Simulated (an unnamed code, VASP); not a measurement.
HfN in VASP and in the unnamed code

The input INCAR:

```
SYSTEM = HfN
PREC     = Accurate       ! precision mode
ENCUT    = 520            ! plane-wave cutoff, eV
EDIFF    = 1E-6           ! SCF threshold, eV
ISMEAR   = 0              ! smearing method
SIGMA    = 0.15           ! smearing width, eV
LREAL    = .False.        ! projectors in reciprocal space
LASPH    = .True.         ! aspherical terms in the spheres
NELM     = 60             ! most SCF steps
ALGO     = Normal         ! electronic algorithm
ISIF     = 2              ! what is computed and relaxed
LWAVE    = .False.        ! write WAVECAR
LCHARG   = .False.        ! write CHGCAR
GGA      = CA             ! functional
NBANDS   = 14             ! bands
```

KPOINTS

```
regular mesh
0
Gamma
  16 16 16
  0 0 0
```

POSCAR

```
HfN
1.0
    0.0000000000      2.5775631000      2.4548220000
    2.3320809000      0.0000000000      2.4548220000
    2.3320809000      2.5775631000      0.0000000000
Hf N
1 1
Direct
    0.0000000000      0.0000000000      0.0000000000
    0.7500000000      0.7500000000      0.7500000000
```

Input for the unnamed code:

```yaml
crystal:
  lattice:
    - [0.0, 2.5775631, 2.454822]
    - [2.3320809, 0.0, 2.454822]
    - [2.3320809, 2.5775631, 0.0]
  atoms:
    - { symbol: Hf, position: [0.0, 0.0, 0.0] }
    - { symbol: "N", position: [0.75, 0.75, 0.75] }
basis:
  ecutwfc: 420
kpoints:
  mp_grid: { grid: [16, 16, 16] }
hamiltonian:
  xc: lda
scf:
  occupations: { method: gaussian, width: 0.15 }
output:
  forces: true
  stress: true
  eigenvalues: true
```

Change from the starting cell: strain -0.0500 x Voigt [1, -1, 0, 0, 0, 0], atoms carried along.

Alike in both runs: task single point; functional LDA; k mesh 16 × 16 × 16; occupations gaussian, width 0.15 eV; no spin polarisation.

```csv
,VASP,unnamed code
version,VASP 6.6.1,unnamed code
potentials or method,"VASP PAW LDA potentials, release 64 (Hf_pv, N)","scalar-relativistic, plane waves, PAW"
plane-wave cutoff (eV),520,420
valence electrons in the cell,15,31
```

```csv
,VASP,unnamed code,unnamed code less VASP
gap on the k mesh at the Fermi level (eV),none,none,-
pressure (GPa),-9.9,-9.5,+0.36
"traceless stress, the component that is largest in VASP (GPa)",-8.06,-8.09,-0.030
```

LDA's correlation is that of Perdew and Zunger in VASP and of Perdew and Wang (1992) in the unnamed code. A gap of «none» marks a metal or a gap that the smearing closes. VASP's potentials hold 15 valence electrons a cell and the unnamed code's 31, so a difference there can come from the potentials and not from the codes.

Spin-orbit coupling is off throughout.

Run times:

- unnamed code: 39 s of wall time on 1 thread of an Intel Xeon at 2.7 GHz, started by `dft run input.yaml --threads 1 --pin off --max-ram 2560MiB --backend cpu --events-out ev --progress --plain --runs-dir out`.

Each time is that of a single run on a shared host, so it is rough. A time includes anything else that the run computed. The unnamed code was a development build.
